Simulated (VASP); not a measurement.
# Ta (Im-3m) in VASP: single point with RPBE

Aim: the single point of Ta with RPBE.

Program: VASP 6.6.1. These are calculated values, not measurements. Logs are shortened: lines on timing, memory, paths and dates and some standing lists are left out, and cuts for length are marked.

## (1) The cell of the first run

It takes space group Im-3m (No. 229, cubic). Conventional cell: a = 3.281 Å, b = 3.281 Å, c = 3.281 Å, α = 90.00°, β = 90.00°, γ = 90.00°. Ta (site symmetry m-3m) has 14 Ta at 2.84 to 3.28 Å within 3.7 Å.

## (2) Single point, RPBE

The input, INCAR:

```
  PREC = Accurate
  ENCUT = 500
  EDIFF = 1E-6
  ISMEAR = -1
  SIGMA = 0.05
  LREAL = False
  LASPH = True
  NELM = 120
  ALGO = Normal
  ISIF = 2
  LWAVE = False
  LCHARG = False
  GGA = RP
  NBANDS = 18
  GGA_COMPAT = False
```

The input, KPOINTS:

```
regular mesh
0
Gamma
  15 15 9
```

The input, POSCAR:

```
Ta
1.0
   -1.6403433495      1.6403433495      1.6403433495
    1.6403433495     -1.6403433495      1.6403433495
    3.2806866990      3.2806866990      0.0000000000
Ta
2
Direct
    0.0000000000      0.0000000000      0.0000000000
    0.5000000000      0.5000000000      0.5000000000
```

Potentials or basis: VASP PAW PBE potentials, release 64 (Ta_pv).

Run with:

```console
> cat potpaw_PBE.64/Ta_pv/POTCAR > POTCAR
> mpirun -np 1 vasp_std > vasp.out
```

OUTCAR:

```text
PREC = Accurate
   ENCUT = 500
   EDIFF = 1E-6
   ISMEAR = -1
   LREAL = False
   LASPH = True
   NELM = 120
   ISIF = 2
   GGA = RP

 ion  position               nearest neighbor table
   1  0.000  0.000  0.000-   2 2.84   2 2.84   2 2.84   2 2.84   2 3.28   2 3.28   2 3.28   2 3.28

   2  0.500  0.500  0.500-   1 2.84   1 2.84   1 2.84   1 2.84   1 3.28   1 3.28   1 3.28   1 3.28

  LATTYP: Found a base centered orthorhombic cell.
 ALAT       =     3.2806866990
 B/A-ratio  =     1.4142135624
 C/A-ratio  =     1.4142135624

  Lattice vectors:

 A1 = (  -1.6403433495,   1.6403433495,   1.6403433495)
 A2 = (   1.6403433495,  -1.6403433495,   1.6403433495)
 A3 = (   3.2806866990,   3.2806866990,   0.0000000000)

Analysis of symmetry for initial positions (statically):
=====================================================================
 Subroutine PRICEL returns following result:

  LATTYP: Found a body centered cubic cell.
 ALAT       =     3.2806866990

  Lattice vectors:

 A1 = (  -1.6403433495,   1.6403433495,  -1.6403433495)
 A2 = (  -1.6403433495,  -1.6403433495,   1.6403433495)
 A3 = (   1.6403433495,   1.6403433495,   1.6403433495)

   2 primitive cells build up your supercell.

 Routine SETGRP: Setting up the symmetry group for a
 base centered orthorhombic supercell.

 Subroutine GETGRP returns: Found  8 space group operations
 (whereof  8 operations were pure point group operations)
 out of a pool of  8 trial point group operations.

The static configuration has the point symmetry D_2h.

Analysis of symmetry for dynamics (positions and initial velocities):
=====================================================================
 Subroutine PRICEL returns following result:

  LATTYP: Found a body centered cubic cell.
 ALAT       =     3.2806866990

  Lattice vectors:

 A1 = (  -1.6403433495,   1.6403433495,  -1.6403433495)
 A2 = (  -1.6403433495,  -1.6403433495,   1.6403433495)
 A3 = (   1.6403433495,   1.6403433495,   1.6403433495)

   2 primitive cells build up your supercell.

 Routine SETGRP: Setting up the symmetry group for a
 base centered orthorhombic supercell.

 Subroutine GETGRP returns: Found  8 space group operations
 (whereof  8 operations were pure point group operations)
 out of a pool of  8 trial point group operations.

The dynamic configuration has the point symmetry D_2h.

 Subroutine INISYM returns: Found  8 space group operations
 (whereof  8 operations are pure point group operations),
 and found     2 'primitive' translations

----------------------------------------------------------------------------------------

                                     Primitive cell

  volume of cell :      17.6549

  direct lattice vectors                    reciprocal lattice vectors
    -1.640343349  1.640343349 -1.640343349    -0.304814233  0.304814233  0.000000000
    -1.640343349 -1.640343349  1.640343349    -0.304814233  0.000000000  0.304814233
     1.640343349  1.640343349  1.640343349     0.000000000  0.304814233  0.304814233

  length of vectors
     2.841158023  2.841158023  2.841158023     0.431072422  0.431072422  0.431072422

  position of ions in fractional coordinates (direct lattice)
     0.000000000  0.000000000  0.000000000

  ion indices of the primitive-cell ions
   primitive index   ion index
                 1           1

----------------------------------------------------------------------------------------

 KPOINTS: regular mesh

Automatic generation of k-mesh.
 Grid dimensions read from file:
 generate k-points for:   15   15    9

 Generating k-lattice:

  Cartesian coordinates                     Fractional coordinates (reciprocal lattice)
    -0.010160474  0.010160474  0.020320949     0.066666667  0.000000000  0.000000000
     0.010160474 -0.010160474  0.020320949     0.000000000  0.066666667  0.000000000
     0.016934124  0.016934124  0.000000000     0.000000000  0.000000000  0.111111111

  Length of vectors
     0.024887978  0.024887978  0.023948468

  Shift w.r.t. Gamma in fractional coordinates (k-lattice)
     0.000000000  0.000000000  0.000000000

 Subroutine IBZKPT returns following result:
 ===========================================

 Found    320 irreducible k-points:

 Following reciprocal coordinates:
            Coordinates               Weight
  0.000000  0.000000  0.000000      1.000000
  0.066667  0.000000  0.000000      4.000000
  0.133333  0.000000  0.000000      4.000000
  0.200000  0.000000  0.000000      4.000000
  0.266667  0.000000  0.000000      4.000000
  0.333333  0.000000  0.000000      4.000000
[... 16 lines left out ...]
  0.133333  0.133333  0.000000      2.000000
  0.200000  0.133333  0.000000      4.000000
 [... further k-points ...]
   k-points           NKPTS =    320   k-points in BZ     NKDIM =    320   number of bands    NBANDS=     18
   number of dos      NEDOS =    301   number of ions     NIONS =      2
   total plane-waves  NPLWV =  20736
   dimension x,y,z NGX =    24 NGY =   24 NGZ =   36
   dimension x,y,z NGXF=    48 NGYF=   48 NGZF=   72
   ions per type =               2
   NGX,Y,Z   is equivalent  to a cutoff of  14.04, 14.04, 12.90 a.u.
   NGXF,Y,Z  is equivalent  to a cutoff of  28.09, 28.09, 25.80 a.u.
 SYSTEM =  unknown system
   PREC   = accura    normal or accurate (medium, high low for compatibility)
   ISTART =      0    job   : 0-new  1-cont  2-samecut
   ICHARG =      2    charge: 1-file 2-atom 10-const
   ISPIN  =      1    spin polarized calculation?
   LNONCOLLINEAR =      F non collinear calculations
   LSORBIT =      F    spin-orbit coupling
   LASPH  =      T    aspherical Exc in radial PAW
   ENCUT  =  500.0 eV  36.75 Ry    6.06 a.u.   5.18  5.18  8.46*2*pi/ulx,y,z
   NELM   =    120;   NELMIN=  2; NELMDL= -5     # of ELM steps
   EDIFF  = 0.1E-05   stopping-criterion for ELM
   LREAL  =      F    real-space projection
   EDIFFG = 0.1E-04   stopping-criterion for IOM
   NSW    =      0    number of steps for IOM
   IBRION =     -1    ionic relax: 0-MD 1-quasi-New 2-CG
   NFREE  =      0    steps in history (QN), initial steepest desc. (CG)
   ISIF   =      2    stress and relaxation
   ISYM   =      2    0-nonsym 1-usesym 2-fastsym
   POTIM  = 0.5000    time-step for ionic-motion
   TEBEG  =    0.0;   TEEND  =   0.0 temperature during run
   PSTRESS=    0.0 pullay stress
   NELECT =      22.0000    total number of electrons
   NUPDOWN=      -1.0000    fix difference up-down
   EMIN   =  10.00;   EMAX   =-10.00  energy-range for DOS
   EFERMI =   0.00;   METHOD = LEGACY
   ISMEAR =    -1;   SIGMA  =   0.05  broadening in eV -4-tet -1-fermi 0-gaus
   EFERMI_NEDOS =   21; number of points for ismear=-14 and -15
   IALGO  =     38    algorithm
   IMIX   =      4    mixing-type and parameters
     AMIX     =   0.40;   BMIX     =  1.00
     AMIX_MAG =   1.60;   BMIX_MAG =  1.00
  volume/ion in A,a.u.               =      17.65       119.14
  Fermi-wavevector in a.u.,A,eV,Ry     =   1.398248  2.642306 26.600727  1.955098
  Thomas-Fermi vector in A             =   2.521425
   LORBIT       =      0    0 simple, 1 ext, 2 COOP (PROOUT), +10 PAW based schemes
   GGA     = RP    functional components
   LHFCALC =     F    Hartree Fock is set to
   AEXX    =    0.0000 exact exchange contribution
   IVDW    =     0    specifies the selected vdW correction
   LEPSILON=     F    determine dielectric tensor
   LRPA    =     F    only Hartree local field effects (RPA)
 non-spin polarized calculation
  energy-cutoff  :      500.00
  volume of cell :       35.31
 maximum number of plane-waves:       913
 NGX is ok and might be reduce to    24

 number of electron      22.0000004 magnetization

 Free energy of the ion-electron system (eV)
  ---------------------------------------------------
  ext. energy  EPLUGINS =         0.00000000
  ---------------------------------------------------
  free energy    TOTEN  =       -22.57275204 eV

  energy without entropy =      -22.55147646  energy(sigma->0) =      -22.56211425

 E-fermi :   5.7393     XC(G=0): -12.6684

 val. band max:        5.7380685892   @ k =   0.2667   0.0667   0.0000
 cond. band min:       5.7399045752   @ k =  -0.4667   0.3333   0.4444
 fundamental gap:      0.0018359860
 Fermi energy:         5.7392857053

 k-point     1 :       0.0000    0.0000    0.0000
  band No.  band energies     occupation
      1     -28.5271      2.00000
      2     -27.6839      2.00000
      3     -27.2922      2.00000
      4     -27.2837      2.00000
      5     -27.2821      2.00000
      6     -27.2801      2.00000
[... 10 lines left out ...]
     17      10.7887      0.00000
     18      13.7432      0.00000

 k-point     2 :       0.0667    0.0000    0.0000
  band No.  band energies     occupation
      1     -28.5098      2.00000
      2     -27.7002      2.00000
      3     -27.3281      2.00000
      4     -27.3145      2.00000
      5     -27.2894      2.00000
      6     -27.2866      2.00000
[... 10 lines left out ...]
     17      10.9253      0.00000
     18      13.9206      0.00000

 k-point     3 :       0.1333    0.0000    0.0000
  band No.  band energies     occupation
      1     -28.4589      2.00000
      2     -27.7567      2.00000
      3     -27.4547      2.00000
      4     -27.3655      2.00000
      5     -27.3174      2.00000
      6     -27.2975      2.00000
[... 10 lines left out ...]
     17      11.0829      0.00000
     18      14.5072      0.00000

 k-point     4 :       0.2000    0.0000    0.0000
  band No.  band energies     occupation
      1     -28.3778      2.00000
      2     -27.8639      2.00000
      3     -27.6378      2.00000
      4     -27.4116      2.00000
      5     -27.3646      2.00000
      6     -27.3144      2.00000
[... 375 lines left out ...]
      4     -27.3319      2.00000
      5     -27.3001      2.00000
      6     -27.2805      2.00000
[... 10 lines left out ...]
     17      11.3353      0.00000
     18      13.6963      0.00000

 k-point    23 :       0.1333    0.1333    0.0000
  band No.  band energies     occupation
      1     -28.3243      2.00000
      2     -27.8116      2.00000
      3     -27.5665      2.00000
      4     -27.4985      2.00000
      5     -27.4227      2.00000
      6     -27.4192      2.00000
[... 10 lines left out ...]
     17      10.8863      0.00000
     18      15.2350      0.00000

 k-point    24 :       0.2000    0.1333    0.0000
  band No.  band energies     occupation
      1     -28.2171      2.00000
      2     -27.8828      2.00000
      3     -27.7203      2.00000
      4     -27.5833      2.00000
      5     -27.4923      2.00000
      6     -27.4712      2.00000
[... 10 lines left out ...]
     17      10.9051      0.00000
     18      14.3397      0.00000

 [... further k-points ...]
[... 5 lines left out ...]
  --------------------------------------------------------------------------------------
  -------------------------------------------------------------------------------------
  Total        2.4101214      2.4101214      2.4395020      0.0793702      0.0000000     -0.0000000
  in kB      109.3591752    109.3591752    110.6923172      3.6014196      0.0000000     -0.0000000
  external PRESSURE =     109.8035559 kB  Pullay stress =       0.0000000 kB

 VOLUME and BASIS-vectors are now :
 -----------------------------------------------------------------------------
  energy-cutoff  :      500.00
  volume of cell :       35.31
      direct lattice vectors                 reciprocal lattice vectors
    -1.640343349  1.640343349  1.640343349    -0.152407117  0.152407117  0.304814233
     1.640343349 -1.640343349  1.640343349     0.152407117 -0.152407117  0.304814233
     3.280686699  3.280686699  0.000000000     0.152407117  0.152407117  0.000000000

 POSITION                                       TOTAL-FORCE (eV/Angst)
 -----------------------------------------------------------------------------------
      0.00000      0.00000      0.00000        -0.000000     -0.000000     -0.000000
      1.64034      1.64034      1.64034         0.000000      0.000000      0.000000
 -----------------------------------------------------------------------------------
    total drift:                               -0.000000     -0.000000      0.000000

  FREE ENERGIE OF THE ION-ELECTRON SYSTEM (eV)
  ---------------------------------------------------
  free  energy   TOTEN  =       -22.5727520413 eV

  energy  without entropy=      -22.5514764571  energy(sigma->0) =      -22.56211425
```

It took 1.7 min on 1 thread of Intel Xeon 8481C, shared host; peak memory 0.28 GiB.

What came out:

```yaml
Free_energy: -22.5728 eV
Pressure: 11.0 GPa
Band_gap_on_the_k_mesh: zero (bands 11 and 12 overlap by 2.68 eV)
```

Levels at points of the mesh, in eV from the Fermi level:
| k point | band 8 | band 9 | band 10 | band 11 | band 12 | band 13 | band 14 | band 15 |
| --- | --- | --- | --- | --- | --- | --- | --- | --- |
| (0.00, 0.00, 0.00) | -4.46 | -1.59 | 0.75 | 0.75 | 0.75 | 1.65 | 4.00 | 4.10 |

Caveat: the cell stands under pressure; the PAW data sets were made with another functional, which shifts forces and pressure a little; spin-orbit coupling is left out, which moves the levels of the heavy elements.
